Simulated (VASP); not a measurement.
# Si2Mo (I4/mmm) in VASP: a series of runs

The runs below take Si2Mo through single point, relaxation of cell and atoms, with PBEsol.

Program: VASP 6.6.1. These are calculated values, not measurements. Logs are shortened: lines on timing, memory, paths and dates and some standing lists are left out, and cuts for length are marked.

## 1. The cell of the first run

It takes space group I4/mmm (No. 139, tetragonal). The conventional cell has a = 3.190 Å, b = 3.190 Å, c = 7.821 Å, α = 90.00°, β = 90.00°, γ = 90.00°. Si (site symmetry 4mm) has 9 Si at 2.58 to 3.19 Å and 5 Mo at 2.60 to 2.62 Å within 3.4 Å. Mo (site symmetry 4/mmm) has 10 Si at 2.60 to 2.62 Å and 4 Mo at 3.19 Å within 3.4 Å.

## 2. Single point, PBEsol

The input, INCAR:

```
SYSTEM = Si2Mo
PREC     = Accurate       ! precision mode
ENCUT    = 520            ! plane-wave cutoff, eV
EDIFF    = 1E-6           ! SCF threshold, eV
ISMEAR   = 0              ! smearing method
SIGMA    = 0.05           ! smearing width, eV
LREAL    = .FALSE.        ! projectors in reciprocal space
LASPH    = .TRUE.         ! aspherical terms in the spheres
NELM     = 80             ! most SCF steps
ALGO     = Normal         ! electronic algorithm
ISIF     = 2              ! what is computed and relaxed
LWAVE    = .FALSE.        ! write WAVECAR
LCHARG   = .TRUE.         ! write CHGCAR
GGA      = PS             ! functional
LELF     = .TRUE.         ! ELF
LVHAR    = .TRUE.       
NBANDS   = 18             ! bands
```

The input, KPOINTS:

```
Automatic mesh
0
G
  14 14 14
  0 0 0
```

The input, POSCAR:

```
Si2Mo
1.0
   -1.5950561824      1.5950561824      3.9105798276
    1.5950561824     -1.5950561824      3.9105798276
    1.5950561824      1.5950561824     -3.9105798276
Si Mo
2 1
Direct
    0.3350403274      0.3350403274      0.0000000000
    0.6649596726      0.6649596726      0.0000000000
    0.0000000000      0.0000000000      0.0000000000
```

Potentials or basis: VASP PAW PBE potentials, release 64 (Si, Mo_sv).

Run with:

```sh
> cat potpaw_PBE.64/Si/POTCAR potpaw_PBE.64/Mo_sv/POTCAR > POTCAR
> mpirun -np 1 vasp_std > vasp.out
```

OUTCAR:

```text
SYSTEM = Si2Mo
   PREC = Accurate
   ENCUT = 520
   EDIFF = 1E-6
   ISMEAR = 0
   LREAL = .FALSE.
   LASPH = .TRUE.
   NELM = 80
   ISIF = 2
   GGA = PS

 ion  position               nearest neighbor table
   1  0.335  0.335  0.000-   2 2.58   3 2.60   3 2.60   3 2.60   3 2.60   2 2.62   2 2.62   2 2.62
                             2 2.62   3 2.62
   2  0.665  0.665  0.000-   1 2.58   3 2.60   3 2.60   3 2.60   3 2.60   1 2.62   1 2.62   1 2.62
                             1 2.62   3 2.62
   3  0.000  0.000  0.000-   2 2.60   2 2.60   2 2.60   1 2.60   2 2.60   1 2.60   1 2.60   1 2.60
                             1 2.62   2 2.62

  LATTYP: Found a body centered tetragonal cell.
 ALAT       =     3.1901123648
 C/A-ratio  =     2.4516878281

  Lattice vectors:

 A1 = (  -1.5950561824,   1.5950561824,   3.9105798276)
 A2 = (   1.5950561824,  -1.5950561824,   3.9105798276)
 A3 = (   1.5950561824,   1.5950561824,  -3.9105798276)

Analysis of symmetry for initial positions (statically):
=====================================================================
 Subroutine PRICEL returns:
 Original cell was already a primitive cell.

 Routine SETGRP: Setting up the symmetry group for a
 body centered tetragonal supercell.

 Subroutine GETGRP returns: Found 16 space group operations
 (whereof 16 operations were pure point group operations)
 out of a pool of 16 trial point group operations.

The static configuration has the point symmetry D_4h.

Analysis of symmetry for dynamics (positions and initial velocities):
=====================================================================
 Subroutine PRICEL returns:
 Original cell was already a primitive cell.

 Routine SETGRP: Setting up the symmetry group for a
 body centered tetragonal supercell.

 Subroutine GETGRP returns: Found 16 space group operations
 (whereof 16 operations were pure point group operations)
 out of a pool of 16 trial point group operations.

The dynamic configuration has the point symmetry D_4h.

 Subroutine INISYM returns: Found 16 space group operations
 (whereof 16 operations are pure point group operations),
 and found     1 'primitive' translations

----------------------------------------------------------------------------------------

                                     Primitive cell

  volume of cell :      39.7973

  direct lattice vectors                    reciprocal lattice vectors
    -1.595056182  1.595056182  3.910579828     0.000000000  0.313468582  0.127858277
     1.595056182 -1.595056182  3.910579828     0.313468582  0.000000000  0.127858277
     1.595056182  1.595056182 -3.910579828     0.313468582  0.313468582  0.000000000

  length of vectors
     4.514536858  4.514536858  4.514536858     0.338541417  0.338541417  0.443311520

  position of ions in fractional coordinates (direct lattice)
     0.335040327  0.335040327  0.000000000
     0.664959673  0.664959673  0.000000000
     0.000000000  0.000000000  0.000000000

  ion indices of the primitive-cell ions
   primitive index   ion index
                 1           1
                 2           2
                 3           3

----------------------------------------------------------------------------------------

 KPOINTS: Automatic mesh

Automatic generation of k-mesh.
 Grid dimensions read from file:
 generate k-points for:   14   14   14

 Generating k-lattice:

  Cartesian coordinates                     Fractional coordinates (reciprocal lattice)
     0.000000000  0.022390613  0.009132734     0.071428571  0.000000000 -0.000000000
     0.022390613  0.000000000  0.009132734     0.000000000  0.071428571 -0.000000000
     0.022390613  0.022390613  0.000000000     0.000000000  0.000000000  0.071428571

  Length of vectors
     0.024181530  0.024181530  0.031665109

  Shift w.r.t. Gamma in fractional coordinates (k-lattice)
     0.000000000  0.000000000  0.000000000

 Subroutine IBZKPT returns following result:
 ===========================================

 Found    244 irreducible k-points:

 Following reciprocal coordinates:
            Coordinates               Weight
  0.000000  0.000000  0.000000      1.000000
  0.071429  0.000000  0.000000      8.000000
  0.142857  0.000000  0.000000      8.000000
  0.214286  0.000000 -0.000000      8.000000
  0.285714 -0.000000  0.000000      8.000000
  0.357143 -0.000000  0.000000      8.000000
[... 16 lines left out ...]
  0.214286  0.142857  0.000000     16.000000
  0.285714  0.142857  0.000000     16.000000
 [... further k-points ...]
   k-points           NKPTS =    244   k-points in BZ     NKDIM =    244   number of bands    NBANDS=     18
   number of dos      NEDOS =    301   number of ions     NIONS =      3
   total plane-waves  NPLWV =  46656
   dimension x,y,z NGX =    36 NGY =   36 NGZ =   36
   dimension x,y,z NGXF=    72 NGYF=   72 NGZF=   72
   ions per type =               2   1
   NGX,Y,Z   is equivalent  to a cutoff of  13.26, 13.26, 13.26 a.u.
   NGXF,Y,Z  is equivalent  to a cutoff of  26.51, 26.51, 26.51 a.u.
 SYSTEM =  Si2Mo
   PREC   = accura    normal or accurate (medium, high low for compatibility)
   ISTART =      0    job   : 0-new  1-cont  2-samecut
   ICHARG =      2    charge: 1-file 2-atom 10-const
   ISPIN  =      1    spin polarized calculation?
   LNONCOLLINEAR =      F non collinear calculations
   LSORBIT =      F    spin-orbit coupling
   LASPH  =      T    aspherical Exc in radial PAW
   ENCUT  =  520.0 eV  38.22 Ry    6.18 a.u.   8.39  8.39  8.39*2*pi/ulx,y,z
   NELM   =     80;   NELMIN=  2; NELMDL= -5     # of ELM steps
   EDIFF  = 0.1E-05   stopping-criterion for ELM
   LREAL  =      F    real-space projection
   EDIFFG = 0.1E-04   stopping-criterion for IOM
   NSW    =      0    number of steps for IOM
   IBRION =     -1    ionic relax: 0-MD 1-quasi-New 2-CG
   NFREE  =      0    steps in history (QN), initial steepest desc. (CG)
   ISIF   =      2    stress and relaxation
   ISYM   =      2    0-nonsym 1-usesym 2-fastsym
   POTIM  = 0.5000    time-step for ionic-motion
   TEBEG  =    0.0;   TEEND  =   0.0 temperature during run
   PSTRESS=    0.0 pullay stress
   NELECT =      22.0000    total number of electrons
   NUPDOWN=      -1.0000    fix difference up-down
   EMIN   =  10.00;   EMAX   =-10.00  energy-range for DOS
   EFERMI =   0.00;   METHOD = LEGACY
   ISMEAR =     0;   SIGMA  =   0.05  broadening in eV -4-tet -1-fermi 0-gaus
   EFERMI_NEDOS =   21; number of points for ismear=-14 and -15
   IALGO  =     38    algorithm
   IMIX   =      4    mixing-type and parameters
     AMIX     =   0.40;   BMIX     =  1.00
     AMIX_MAG =   1.60;   BMIX_MAG =  1.00
  volume/ion in A,a.u.               =      13.27        89.52
  Fermi-wavevector in a.u.,A,eV,Ry     =   1.343584  2.539005 24.561466  1.805217
  Thomas-Fermi vector in A             =   2.471646
   LORBIT       =      0    0 simple, 1 ext, 2 COOP (PROOUT), +10 PAW based schemes
   GGA     = PS    functional components
   LHFCALC =     F    Hartree Fock is set to
   AEXX    =    0.0000 exact exchange contribution
   IVDW    =     0    specifies the selected vdW correction
   LEPSILON=     F    determine dielectric tensor
   LRPA    =     F    only Hartree local field effects (RPA)
 non-spin polarized calculation
 Gauss-broadening in eV      SIGMA  =   0.05
  energy-cutoff  :      520.00
  volume of cell :       39.80
 maximum number of plane-waves:      1104
 NGX is ok and might be reduce to    36

 number of electron      22.0000000 magnetization

 Free energy of the ion-electron system (eV)
  ---------------------------------------------------
  ext. energy  EPLUGINS =         0.00000000
  ---------------------------------------------------
  free energy    TOTEN  =       -25.07894224 eV

  energy without entropy =      -25.07838074  energy(sigma->0) =      -25.07866149

 E-fermi :  12.3859     XC(G=0): -12.5626

 val. band max:       12.2722634818   @ k =  -0.3571  -0.4286   0.3571
 cond. band min:      12.3929262098   @ k =  -0.4286  -0.4286   0.3571
 fundamental gap:      0.1206627280
 Fermi energy:        12.3858656805

 k-point     1 :       0.0000    0.0000    0.0000
  band No.  band energies     occupation
      1     -48.2690      2.00000
      2     -22.4594      2.00000
      3     -22.3756      2.00000
      4     -22.3756      2.00000
      5      -1.1623      2.00000
      6       5.8686      2.00000
[... 10 lines left out ...]
     17      17.5388      0.00000
     18      17.5388      0.00000

 k-point     2 :       0.0714    0.0000    0.0000
  band No.  band energies     occupation
      1     -48.2681      2.00000
      2     -22.4584      2.00000
      3     -22.3892      2.00000
      4     -22.3743      2.00000
      5      -1.0682      2.00000
      6       5.8778      2.00000
[... 10 lines left out ...]
     17      17.6027      0.00000
     18      18.1063      0.00000

 k-point     3 :       0.1429    0.0000    0.0000
  band No.  band energies     occupation
      1     -48.2653      2.00000
      2     -22.4556      2.00000
      3     -22.4273      2.00000
      4     -22.3708      2.00000
      5      -0.7896      2.00000
      6       5.8735      2.00000
[... 10 lines left out ...]
     17      18.0017      0.00000
     18      19.2658      0.00000

 k-point     4 :       0.2143    0.0000   -0.0000
  band No.  band energies     occupation
      1     -48.2614      2.00000
      2     -22.4821      2.00000
      3     -22.4512      2.00000
      4     -22.3656      2.00000
      5      -0.3374      2.00000
      6       5.7308      2.00000
[... 375 lines left out ...]
      4     -22.4190      2.00000
      5      -0.3288      2.00000
      6       5.4575      2.00000
[... 10 lines left out ...]
     17      19.1554      0.00000
     18      19.6171      0.00000

 k-point    23 :       0.2143    0.1429    0.0000
  band No.  band energies     occupation
      1     -48.2577      2.00000
      2     -22.4766      2.00000
      3     -22.4490      2.00000
      4     -22.4159      2.00000
      5       0.1488      2.00000
      6       5.2549      2.00000
[... 10 lines left out ...]
     17      19.1174      0.00000
     18      20.6628      0.00000

 k-point    24 :       0.2857    0.1429    0.0000
  band No.  band energies     occupation
      1     -48.2533      2.00000
      2     -22.5356      2.00000
      3     -22.4442      2.00000
      4     -22.4097      2.00000
      5       0.7659      2.00000
      6       4.9427      2.00000
[... 10 lines left out ...]
     17      19.6525      0.00000
     18      20.7983      0.00000

 [... further k-points ...]

------------------------ aborting loop because EDIFF is reached ----------------------------------------

  FORCE on cell =-STRESS in cart. coord.  units (eV):
  Direction    XX          YY          ZZ          XY          YZ          ZX
  --------------------------------------------------------------------------------------
  -------------------------------------------------------------------------------------
  Total        0.0962810      0.0962810      0.0916491      0.0000000     -0.0000000      0.0000000
  in kB        3.8761284      3.8761284      3.6896533      0.0000000     -0.0000000      0.0000000
  external PRESSURE =       3.8139700 kB  Pullay stress =       0.0000000 kB

 VOLUME and BASIS-vectors are now :
 -----------------------------------------------------------------------------
  energy-cutoff  :      520.00
  volume of cell :       39.80
      direct lattice vectors                 reciprocal lattice vectors
    -1.595056182  1.595056182  3.910579828     0.000000000  0.313468582  0.127858277
     1.595056182 -1.595056182  3.910579828     0.313468582  0.000000000  0.127858277
     1.595056182  1.595056182 -3.910579828     0.313468582  0.313468582  0.000000000

 POSITION                                       TOTAL-FORCE (eV/Angst)
 -----------------------------------------------------------------------------------
      0.00000      0.00000      2.62040        -0.000000     -0.000000     -0.001151
      0.00000      0.00000      5.20076         0.000000      0.000000      0.001151
      0.00000      0.00000      0.00000        -0.000000     -0.000000     -0.000000
 -----------------------------------------------------------------------------------
    total drift:                               -0.000000     -0.000000      0.000000

  FREE ENERGIE OF THE ION-ELECTRON SYSTEM (eV)
  ---------------------------------------------------
  free  energy   TOTEN  =       -25.0789422405 eV

  energy  without entropy=      -25.0783807403  energy(sigma->0) =      -25.07866149
```

Wall time 79 s (1 thread of Intel Xeon 6975P-C (Granite Rapids), shared host); peak memory 0.32 GiB.

Results:

```
Free energy            : -25.0789 eV
Pressure               : 0.4 GPa
Band gap on the k mesh : zero (bands 11 and 12 overlap by 0.95 eV)
```

Caveat: the PAW data sets were made with another functional, which shifts forces and pressure a little.

## 3. Relaxation of cell and atoms, PBEsol

This run uses another cell than the first one, of 13.55 Å³/atom.

The input, INCAR:

```
  ALGO = Normal
  EDIFF = 1E-6
  EDIFFG = -0.01
  ENCUT = 600
  GGA = PS
  IBRION = 2
  ISIF = 3
  ISMEAR = 0
  LASPH = T
  LCHARG = F
  LREAL = F
  LWAVE = F
  NELM = 100
  NSW = 80
  PREC = Accurate
  SIGMA = 0.05
```

The input, KPOINTS:

```
k-points
0
Gamma
  14 14 14
```

The input, POSCAR:

```
Si2Mo
1.0
   -1.6053156537      1.6053156537      3.9435582355
    1.6053156537     -1.6053156537      3.9435582355
    1.6053156537      1.6053156537     -3.9435582355
Si Mo
2 1
Direct
    0.3330000000      0.3330000000      0.0000000000
    0.6670000000      0.6670000000      0.0000000000
    0.0000000000      0.0000000000      0.0000000000
```

Potentials or basis: VASP PAW PBE potentials, release 64 (Si, Mo_sv).

Run with:

```sh
> cat potpaw_PBE.64/Si/POTCAR potpaw_PBE.64/Mo_sv/POTCAR > POTCAR
> mpirun -np 1 vasp_std > vasp.out
```

OUTCAR:

```text
EDIFF = 1E-6
   EDIFFG = -0.01
   ENCUT = 600
   GGA = PS
   IBRION = 2
   ISIF = 3
   ISMEAR = 0
   LASPH = T
   LREAL = F
   NELM = 100
   NSW = 80
   PREC = Accurate

 ion  position               nearest neighbor table
   1  0.333  0.333  0.000-   2 2.62   2 2.62   2 2.62   2 2.62   3 2.62   3 2.62   3 2.62   3 2.62
                             3 2.63   2 2.63
   2  0.667  0.667  0.000-   1 2.62   1 2.62   1 2.62   1 2.62   3 2.62   3 2.62   3 2.62   3 2.62
                             3 2.63   1 2.63
   3  0.000  0.000  0.000-   2 2.62   2 2.62   2 2.62   1 2.62   1 2.62   1 2.62   2 2.62   1 2.62
                             1 2.63   2 2.63

  LATTYP: Found a body centered tetragonal cell.
 ALAT       =     3.2106313074
 C/A-ratio  =     2.4565625000

  Lattice vectors:

 A1 = (  -1.6053156537,   1.6053156537,   3.9435582355)
 A2 = (   1.6053156537,  -1.6053156537,   3.9435582355)
 A3 = (   1.6053156537,   1.6053156537,  -3.9435582355)
[... 344 lines left out ...]
  band No.  band energies     occupation
      1     -48.2961      2.00000
      2     -22.4855      2.00000
      3     -22.4030      2.00000
      4     -22.4030      2.00000
      5      -1.1741      2.00000
      6       5.8545      2.00000
      7       8.9207      2.00000
      8       9.1806      2.00000
      9       9.6750      2.00000
     10       9.6750      2.00000
     11      12.6939      0.00000
     12      15.4501      0.00000
     13      15.5361      0.00000
     14      15.8659      0.00000
[... 401 lines left out ...]
      2     -22.5619      2.00000
      3     -22.4705      2.00000
      4     -22.4369      2.00000
      5       0.7514      2.00000
      6       4.9241      2.00000
      7       7.1774      2.00000
      8       8.8888      2.00000
      9       9.6936      2.00000
     10      10.0060      2.00000
     11      10.5400      2.00000
     12      14.1773      0.00000
     13      14.6726      0.00000
     14      15.9985      0.00000
     15      17.1625      0.00000

 [... further k-points ...]
[... 5 lines left out ...]
  --------------------------------------------------------------------------------------
  -------------------------------------------------------------------------------------
  Total       -0.0053727     -0.0053727      0.0045497      0.0000000     -0.0000000     -0.0000000
  in kB       -0.2159427     -0.2159427      0.1828632      0.0000000     -0.0000000     -0.0000000
  external PRESSURE =      -0.0830074 kB  Pullay stress =       0.0000000 kB
[... 18 lines left out ...]
  FREE ENERGIE OF THE ION-ELECTRON SYSTEM (eV)
  ---------------------------------------------------
  free  energy   TOTEN  =       -25.0793695654 eV

  energy  without entropy=      -25.0788067977  energy(sigma->0) =      -25.07908818

 reached required accuracy - stopping structural energy minimisation
```

OSZICAR:

```text
N       E                     dE             d eps       ncg     rms          rms(c)
DAV:   1     0.134935330654E+03    0.13494E+03   -0.12447E+04  7320   0.156E+03
DAV:   2    -0.225750168025E+02   -0.15751E+03   -0.15569E+03  8979   0.358E+02
DAV:   3    -0.260397371626E+02   -0.34647E+01   -0.33963E+01  9924   0.477E+01
[... 38 lines left out ...]
       N       E                     dE             d eps       ncg     rms          rms(c)
DAV:   1    -0.250793947764E+02   -0.51843E-04   -0.13901E-03  8286   0.322E-01    0.488E-02
DAV:   2    -0.250793738817E+02    0.20895E-04   -0.24748E-04  8623   0.118E-01    0.197E-02
DAV:   3    -0.250793701555E+02    0.37263E-05   -0.18200E-05  8476   0.268E-02    0.731E-03
DAV:   4    -0.250793695654E+02    0.59005E-06   -0.19472E-06  4896   0.125E-02
   5 F= -.25079370E+02 E0= -.25079088E+02  d E =-.187755E-02
```

CONTCAR:

```text
Si2Mo
   1.00000000000000
    -1.5960681873790674    1.5960681873790674    3.9120424201672552
     1.5960681873790674   -1.5960681873790674    3.9120424201672552
     1.5960681873790674    1.5960681873790674   -3.9120424201672552
  Si              Mo
     2     1
Direct
     0.3350469559453122    0.3350469559453122    0.0000000000000000
     0.6649530440546878    0.6649530440546878    0.0000000000000000
     0.0000000000000000    0.0000000000000000    0.0000000000000000

  0.00000000E+00  0.00000000E+00  0.00000000E+00
  0.00000000E+00  0.00000000E+00  0.00000000E+00
  0.00000000E+00  0.00000000E+00  0.00000000E+00
```

Run time: 3.5 min. Hardware: 1 thread of Intel Xeon 6975P-C (Granite Rapids), shared host; peak memory 0.35 GiB.

Results:

- Free energy: -25.0794 eV
- Relaxed volume: 13.29 Å³/atom
- Relaxed cell: a = 4.517 Å, b = 4.517 Å, c = 4.517 Å, α = 138.61°, β = 138.61°, γ = 59.97°
- Space group after relaxing (to 0.1 Å): I4/mmm (No. 139)
- Energy gained by relaxing: 5.8 meV/atom
- Ionic steps: 5
- Pressure after relaxing: 0.0 GPa
- Band gap on the k mesh: zero (bands 11 and 12 overlap by 0.95 eV)

The path:
```tsv
step	energy change (eV)	largest force (eV/Å)	pressure (GPa)	volume (Å³)
1	0.0000	0.3477	-4.46	40.65
2	0.0202	0.1026	8.64	38.47
3	-0.0154	0.1846	0.39	39.76
4	-0.0173	0.0222	0.01	39.85
5	-0.0173	0.0015	-0.01	39.86
```

Final structure:
```
CELL_PARAMETERS angstrom
-1.59607 1.59607 3.91204
1.59607 -1.59607 3.91204
1.59607 1.59607 -3.91204
ATOMIC_POSITIONS crystal
Si 0.33505 0.33505 0.00000
Si 0.66495 0.66495 0.00000
Mo 0.00000 0.00000 0.00000
```

Caveat: the PAW data sets were made with another functional, which shifts forces and pressure a little.

The gap in the log of VASP goes by the Fermi energy; the results here count the filled bands.